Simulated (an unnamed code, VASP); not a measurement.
# One calculation of AlGaN2, two programs

```
Al Ga N
1.0
     3.18799    0.00000    0.00000
     0.00000    3.18799    0.00000
     0.00000    0.00000    4.29112
Al Ga N
1 1 2
Direct
  0.50000 0.50000 0.50000
  0.00000 0.00000 0.00000
  0.50000 0.00000 0.73826
  0.00000 0.50000 0.26174
```

Change from the starting cell: strain +0.015 along x and y, -0.030 along z, atoms carried along.

Alike in both runs: task single point; functional r2SCAN; k mesh 8 × 8 × 6; occupations gaussian, width 0.05 eV; no spin polarisation.

|  | VASP | unnamed code |
| --- | --- | --- |
| version | VASP 6.6.1 | unnamed code |
| potentials or method | VASP PAW PBE potentials, release 64 (Al, Ga_d, N_h) | scalar-relativistic, plane waves, PAW |
| plane-wave cutoff (eV) | 1460 | 500 |
| valence electrons in the cell | 26 | 26 |

|  | VASP | unnamed code | unnamed code less VASP |
| --- | --- | --- | --- |
| gap on the k mesh at the Fermi level (eV) | 3.41 | 3.40 | -0.007 |
| least direct gap on the mesh (eV) | 3.41 | 3.40 | -0.007 |
| pressure (GPa) | -0.2 | -0.5 | -0.25 |
| traceless stress, the component that is largest in VASP (GPa) | 3.74 | 3.71 | -0.026 |
| rms of the force components (eV/Å) | 0.031 | 0.004 | -0.0270 |

VASP's potentials were made for PBE, not for r2SCAN. Atom by atom the forces differ by 0.036 eV/Å (rms over components). With one functional, cell and mesh, what is left measures potentials, basis and numerics.

Cost of the runs:

- unnamed code: 22 s of wall time on 1 thread of an Intel Xeon at 2.5 GHz (Skylake/Cascade Lake), started by `dft run input.yaml --threads 1 --pin off --max-ram 2560MiB --backend cpu --events-out ev --progress --plain --runs-dir out`.

Each time is that of a single run on a host shared with other jobs, which can slow it. A run may also have computed things that aren't shown. The unnamed code was a development build.
